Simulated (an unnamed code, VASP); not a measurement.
Si30Ge: VASP beside the unnamed code

```xyz
31
Lattice="-5.4697 5.4697 5.4697 5.4697 -5.4697 5.4697 5.4697 5.4697 -5.4697" Properties=species:S:1:pos:R:3 pbc="T T T"
Si    1.3582    1.3935   -1.3811
Si    1.3616   -1.3671    1.3864
Si    6.8240    1.4075   -1.3566
Si    6.8183   -1.3450    1.4019
Si   -1.3141    1.3175    1.3090
Si    4.0812    4.1129   -1.3790
Si    4.0799   -1.3674    4.1056
Si    1.3750    6.8619   -1.3614
Si    1.4586    4.0122    1.4956
Si    1.4584    1.5058    4.0111
Si    1.3728   -1.3588    6.8562
Si   -1.3123    6.7867    1.3111
Si   -1.4059    4.1213    4.1150
Si   -1.3157    1.3177    6.7809
Si    3.9690    4.0110    4.0077
Si    2.7630    2.7107   -2.7913
Si    2.6320   -0.0175   -0.0292
Si    2.7649   -2.7801    2.7022
Si    8.1273   -0.0477   -0.0535
Si    0.0666    2.7604    0.0106
Si    0.0679    0.0220    2.7538
Si    5.4950    2.8391   -0.0299
Si    5.4886   -0.0128    2.8322
Si   -2.6838    2.7077    2.7031
Si    2.7140    5.4033    0.0133
Si    2.7125    0.0194    5.4016
Si   -0.0139    8.2303   -0.0685
Si    0.0520    5.4208    2.8098
Si    0.0473    2.8168    5.4193
Si   -0.0181   -0.0654    8.2221
Ge    3.8922    1.5862    1.5643
```

Alike in both runs: functional PBE; k mesh 1 × 1 × 1; occupations fermi-dirac, width 0.01 eV; no spin polarisation.

The unnamed code relaxed the structure, and its values are those at the end. VASP's run is a single point on that final structure, the one shown.

```csv
,VASP,unnamed code
version,VASP 6.6.1,unnamed code
potentials or method,"VASP PAW PBE potentials, release 64 (Si, Ge_d)",plane-wave PAW DFT
plane-wave cutoff (eV),410,420
valence electrons in the cell,134,134
```

```tsv
	VASP	unnamed code	unnamed code less VASP
rms of the force components (eV/Å)	0.007	0.007	-0.0006
```

The k mesh is coarse, so the values compare programs but aren't converged.

How long it took:

- unnamed code: 5.8 s of wall time on 8 threads of an Intel Xeon Platinum 8259CL (Skylake/Cascade Lake), started by `dft run input.yaml --threads 8 --pin off --max-ram 18841MiB --backend cpu --events-out ev --progress --plain --runs-dir out`.

Each time is that of a single run on a shared host, so it is rough. The unnamed code's time covers its whole relaxation, of 7 steps. The unnamed code was a development build.
